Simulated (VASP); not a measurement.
# TaCl3F (Cm) in VASP: further runs, part 2 of 2

VASP 6.6.1. Earlier steps stand in the parts before.

### 3 Relaxation of cell and atoms, PBE

This run uses another cell than the first one, of 21.85 Å³/atom.

File INCAR:

```
ALGO = Normal ; EDIFF = 1E-6
EDIFFG = -0.08 ; ENCUT = 600
GGA = PE ; IBRION = 2
ISIF = 3 ; ISMEAR = 0
LASPH = True ; LCHARG = False
LREAL = False ; LWAVE = False
NELM = 60 ; NSW = 36
PREC = Accurate ; SIGMA = 0.15
```

File KPOINTS:

```
k-points
0
Gamma
  3 3 2
```

File POSCAR:

```
TaCl3F
1.0
    5.6314868000     -3.3000000000      0.0000000000
    5.6314868000      3.3000000000      0.0000000000
   -5.1268559800      0.0000000000      5.8783796900
Ta Cl F
2 6 2
Direct
    0.2200000000      0.7800000000      0.0000000000
    0.7800000000      0.2200000000      0.0000000000
    0.9670000000      0.4970000000      0.6960000000
    0.4970000000      0.9670000000      0.6960000000
    0.0300000000      0.0300000000      0.8000000000
    0.9700000000      0.9700000000      0.2000000000
    0.4740000000      0.4740000000      0.1980000000
    0.5260000000      0.5260000000      0.8020000000
    0.4540000000      0.9840000000      0.2480000000
    0.9840000000      0.4540000000      0.2480000000
```

Potentials or basis: VASP PAW PBE potentials, release 64 (Ta_pv, Cl, F).

Started as:

```sh
$ cat potpaw_PBE.64/Ta_pv/POTCAR potpaw_PBE.64/Cl/POTCAR potpaw_PBE.64/F/POTCAR > POTCAR
$ mpirun -np 1 vasp_std > vasp.out
```

OUTCAR:

```text
EDIFF = 1E-6
   EDIFFG = -0.08
   ENCUT = 600
   GGA = PE
   IBRION = 2
   ISIF = 3
   ISMEAR = 0
   LASPH = True
   LREAL = False
   NELM = 60
   NSW = 36
   PREC = Accurate

 ion  position               nearest neighbor table
   1  0.220  0.780  0.000-   9 1.89   3 2.31   6 2.31   5 2.31   8 2.55   7 2.55   2 2.90
   2  0.780  0.220  0.000-  10 1.89   4 2.31   6 2.31   5 2.31   8 2.55   7 2.55   1 2.90
   3  0.967  0.497  0.696-   1 2.31
   4  0.497  0.967  0.696-   2 2.31
   5  0.030  0.030  0.800-   1 2.31   2 2.31
   6  0.970  0.970  0.200-   1 2.31   2 2.31
   7  0.474  0.474  0.198-   1 2.55   2 2.55
   8  0.526  0.526  0.802-   1 2.55   2 2.55
   9  0.454  0.984  0.248-   1 1.89
  10  0.984  0.454  0.248-   2 1.89

  LATTYP: Found a base centered monoclinic cell.
 ALAT       =    11.2629736000
 B/A-ratio  =     0.5859908968
 C/A-ratio  =     0.6925346963
 COS(beta)  =    -0.6572892281

  Lattice vectors:

 A1 = (   5.6314868000,  -3.3000000000,   0.0000000000)
 A2 = (   5.6314868000,   3.3000000000,   0.0000000000)
 A3 = (  -5.1268559800,   0.0000000000,   5.8783796900)

Analysis of symmetry for initial positions (statically):
=====================================================================
 Subroutine PRICEL returns:
 Original cell was already a primitive cell.

 Routine SETGRP: Setting up the symmetry group for a
 base centered monoclinic supercell.

 Subroutine GETGRP returns: Found  2 space group operations
 (whereof  2 operations were pure point group operations)
 out of a pool of  4 trial point group operations.

The static configuration has the point symmetry C_1h.

Analysis of symmetry for dynamics (positions and initial velocities):
=====================================================================
 Subroutine PRICEL returns:
 Original cell was already a primitive cell.

 Routine SETGRP: Setting up the symmetry group for a
 base centered monoclinic supercell.

 Subroutine GETGRP returns: Found  2 space group operations
 (whereof  2 operations were pure point group operations)
[... 125 lines left out ...]
   LORBIT       =      0    0 simple, 1 ext, 2 COOP (PROOUT), +10 PAW based schemes
   GGA     = PE    functional components
   LHFCALC =     F    Hartree Fock is set to
   AEXX    =    0.0000 exact exchange contribution
   IVDW    =     0    specifies the selected vdW correction
   LEPSILON=     F    determine dielectric tensor
   LRPA    =     F    only Hartree local field effects (RPA)
 conjugate gradient relaxation of ions
 non-spin polarized calculation
 Gauss-broadening in eV      SIGMA  =   0.15
  energy-cutoff  :      600.00
  volume of cell :      218.49
 maximum number of plane-waves:      7310
 NGX is ok and might be reduce to    54
   NGX = 27   NGY = 27   NGZ = 31

--------------------------------------- Ionic step        1  -------------------------------------------

 number of electron      77.9999999 magnetization

 Free energy of the ion-electron system (eV)
  ---------------------------------------------------
  ext. energy  EPLUGINS =         0.00000000
  ---------------------------------------------------
  free energy    TOTEN  =       -55.06000621 eV

  energy without entropy =      -55.06000621  energy(sigma->0) =      -55.06000621

------------------------ aborting loop because EDIFF is reached ----------------------------------------

  FORCE on cell =-STRESS in cart. coord.  units (eV):
  Direction    XX          YY          ZZ          XY          YZ          ZX
  --------------------------------------------------------------------------------------
  -------------------------------------------------------------------------------------
  Total        8.6026562      8.3631082      5.5285474      0.0000000      0.0000000     -2.6533172
  in kB       63.0838963     61.3272735     40.5412354      0.0000000      0.0000000    -19.4569659
  external PRESSURE =      54.9841350 kB  Pullay stress =       0.0000000 kB
[... 113 lines left out ...]
  FREE ENERGIE OF THE ION-ELECTRON SYSTEM (eV)
  ---------------------------------------------------
  free  energy   TOTEN  =       -55.4377605692 eV

  energy  without entropy=      -55.4377605676  energy(sigma->0) =      -55.43776057

[... ionic steps 4 to 19 ...]

--------------------------------------- Ionic step       20  -------------------------------------------

 number of electron      78.0000007 magnetization

------------------------ aborting loop because EDIFF is reached ----------------------------------------
[... 83 lines left out ...]
--------------------------------------- Ionic step       22  -------------------------------------------

 number of electron      78.0000007 magnetization

 Free energy of the ion-electron system (eV)
  ---------------------------------------------------
  ext. energy  EPLUGINS =         0.00000000
  ---------------------------------------------------
  free energy    TOTEN  =       -55.83022244 eV

  energy without entropy =      -55.83022244  energy(sigma->0) =      -55.83022244

 E-fermi :   0.6337     XC(G=0):  -7.6431

 val. band max:       -0.0611120343   @ k =   0.0000   0.0000   0.5000
 cond. band min:       1.5151510812   @ k =   0.0000   0.0000   0.0000
 fundamental gap:      1.5762631156
 Fermi energy:         0.6337337101

 k-point     1 :       0.0000    0.0000    0.0000
  band No.  band energies     occupation
      1     -35.6743      2.00000
      2     -35.6428      2.00000
      3     -35.3120      2.00000
      4     -35.2485      2.00000
      5     -35.1949      2.00000
      6     -34.9821      2.00000
[... 418 lines left out ...]
  FREE ENERGIE OF THE ION-ELECTRON SYSTEM (eV)
  ---------------------------------------------------
  free  energy   TOTEN  =       -55.8302224442 eV

  energy  without entropy=      -55.8302224441  energy(sigma->0) =      -55.83022244

 reached required accuracy - stopping structural energy minimisation
```

OSZICAR:

```text
N       E                     dE             d eps       ncg     rms          rms(c)
DAV:   1     0.730240446180E+03    0.73024E+03   -0.42957E+04   768   0.174E+03
DAV:   2    -0.330300270180E+01   -0.73354E+03   -0.71784E+03   926   0.387E+02
DAV:   3    -0.588656144139E+02   -0.55563E+02   -0.54873E+02   848   0.108E+02
[... 239 lines left out ...]
DAV:   1    -0.558302429018E+02   -0.51283E-04   -0.98837E-03   748   0.530E-01    0.779E-02
DAV:   2    -0.558302380060E+02    0.48958E-05   -0.68625E-04   760   0.144E-01    0.290E-02
DAV:   3    -0.558302258332E+02    0.12173E-04   -0.32006E-05   866   0.306E-02    0.167E-02
DAV:   4    -0.558302220862E+02    0.37470E-05   -0.14949E-05   768   0.201E-02    0.734E-03
DAV:   5    -0.558302224442E+02   -0.35794E-06   -0.11293E-06   470   0.734E-03
  22 F= -.55830222E+02 E0= -.55830222E+02  d E =-.119618E-02
```

CONTCAR:

```text
TaCl3F
   1.00000000000000
     6.3072748108780914   -3.3774867946882114   -0.0828328140285033
     6.3072748108780914    3.3774867946882114   -0.0828328140285033
    -5.8305480542933337    0.0000000000000000    6.5517733043283695
  Ta              Cl              F
     2     6     2
Direct
     0.2142281162205794    0.7771288255940465    0.9957531573952740
     0.7771288255940465    0.2142281162205794    0.9957531573952740
     0.9994914907017046    0.5028247779413415    0.7183535783894964
     0.5028247779413415    0.9994914907017046    0.7183535783894964
     0.0273962030244312    0.0273962030244312    0.8081639465062658
     0.9689718010057098    0.9689718010057098    0.1891863606301396
     0.4825311714290148    0.4825311714290148    0.1722551594392457
     0.5356261576112100    0.5356261576112100    0.8492169055690086
     0.4225668992628985    0.9712345572090645    0.2204820781428951
     0.9712345572090645    0.4225668992628985    0.2204820781428951

  0.00000000E+00  0.00000000E+00  0.00000000E+00
  0.00000000E+00  0.00000000E+00  0.00000000E+00
  0.00000000E+00  0.00000000E+00  0.00000000E+00
  0.00000000E+00  0.00000000E+00  0.00000000E+00
  0.00000000E+00  0.00000000E+00  0.00000000E+00
  0.00000000E+00  0.00000000E+00  0.00000000E+00
  0.00000000E+00  0.00000000E+00  0.00000000E+00
  0.00000000E+00  0.00000000E+00  0.00000000E+00
  0.00000000E+00  0.00000000E+00  0.00000000E+00
  0.00000000E+00  0.00000000E+00  0.00000000E+00
```

Wall time 44 min (1 thread of Intel Xeon 8259CL, shared host); peak memory 0.54 GiB.

Results:

```yaml
Free_energy: -55.8302 eV
Relaxed_volume: 27.59 Å³/atom
Relaxed_cell: a = 7.155 Å, b = 7.155 Å, c = 8.770 Å, α = 126.49°, β = 126.49°, γ = 56.33°
Space_group_after_relaxing_to_0.1_Å: Cm (No. 8)
Energy_gained_by_relaxing: 77.0 meV/atom
Ionic_steps: 22
Pressure_after_relaxing: 0.1 GPa
Largest_force_after_relaxing: 0.076 eV/Å
Band_gap_on_the_k_mesh: 1.58 eV (least direct gap 1.59 eV)
```

Forces in eV/Å, atoms in the order of the input:
```
Ta   0.059 -0.023  0.042
Ta   0.059  0.023  0.042
Cl  -0.007 -0.012  0.026
Cl  -0.007  0.012  0.026
Cl  -0.013  0.000 -0.002
Cl  -0.004  0.000 -0.057
Cl  -0.022  0.000 -0.002
Cl  -0.013  0.000 -0.034
F   -0.026  0.038 -0.020
F   -0.026 -0.038 -0.020
```

Step by step:
| step | energy change (eV) | largest force (eV/Å) | pressure (GPa) | volume (Å³) |
| --- | --- | --- | --- | --- |
| 1 | 0.0000 | 2.3500 | 5.50 | 218.49 |
| 2 | -0.0511 | 1.5232 | -4.85 | 243.01 |
| 3 | -0.3778 | 0.9203 | -0.57 | 230.23 |
| 4 | -0.4608 | 0.7426 | 0.93 | 230.82 |
| 5 | -0.4610 | 0.7105 | 0.86 | 230.79 |
| 6 | -0.5306 | 0.4606 | 0.70 | 232.64 |
| 7 | -0.5885 | 0.3915 | 0.49 | 236.23 |
| 8 | -0.6089 | 0.3308 | 0.42 | 238.07 |
| 9 | -0.6192 | 0.5262 | 0.36 | 240.59 |
| 10 | -0.6352 | 0.4541 | 0.25 | 242.45 |
| 11 | -0.6709 | 0.3025 | -0.03 | 248.08 |
| 12 | -0.6903 | 0.4778 | -0.44 | 259.59 |
| 13 | -0.7058 | 0.2037 | -0.10 | 261.87 |
| 14 | -0.7108 | 0.1781 | 0.26 | 264.22 |
| 15 | -0.7268 | 0.1337 | 0.12 | 266.14 |
| 16 | -0.7569 | 0.1539 | -0.27 | 271.90 |
| 17 | -0.7389 | 0.4836 | -0.90 | 283.33 |
| 18 | -0.7628 | 0.2429 | -0.45 | 275.38 |
| 19 | -0.7689 | 0.1357 | 0.22 | 275.37 |
| 20 | -0.7690 | 0.1101 | 0.13 | 275.37 |
| 21 | -0.7702 | 0.1007 | 0.06 | 275.96 |
| 22 | -0.7702 | 0.0760 | 0.07 | 275.88 |

Final structure:
```yaml
crystal:
  lattice:
    - [6.30727, -3.37749, -0.08283]
    - [6.30727, 3.37749, -0.08283]
    - [-5.83055, 0.00000, 6.55177]
  atoms:
    - { symbol: Ta, position: [0.21423, 0.77713, 0.99575] }
    - { symbol: Ta, position: [0.77713, 0.21423, 0.99575] }
    - { symbol: Cl, position: [0.99949, 0.50282, 0.71835] }
    - { symbol: Cl, position: [0.50282, 0.99949, 0.71835] }
    - { symbol: Cl, position: [0.02740, 0.02740, 0.80816] }
    - { symbol: Cl, position: [0.96897, 0.96897, 0.18919] }
    - { symbol: Cl, position: [0.48253, 0.48253, 0.17226] }
    - { symbol: Cl, position: [0.53563, 0.53563, 0.84922] }
    - { symbol: F, position: [0.42257, 0.97123, 0.22048] }
    - { symbol: F, position: [0.97123, 0.42257, 0.22048] }
```

Caveat: the k points lie up to 0.38 Å⁻¹ apart in the final cell; the volume moved by over 15 % at a fixed basis, so the end points are rough; spin-orbit coupling is left out, which moves the levels of the heavy elements; this functional lacks dispersion, which binds layers or chains, so the pressure and a relaxed spacing across them are unreliable; the relaxation stopped at a loose force limit of 0.08 eV/Å, so its end isn't a converged minimum.
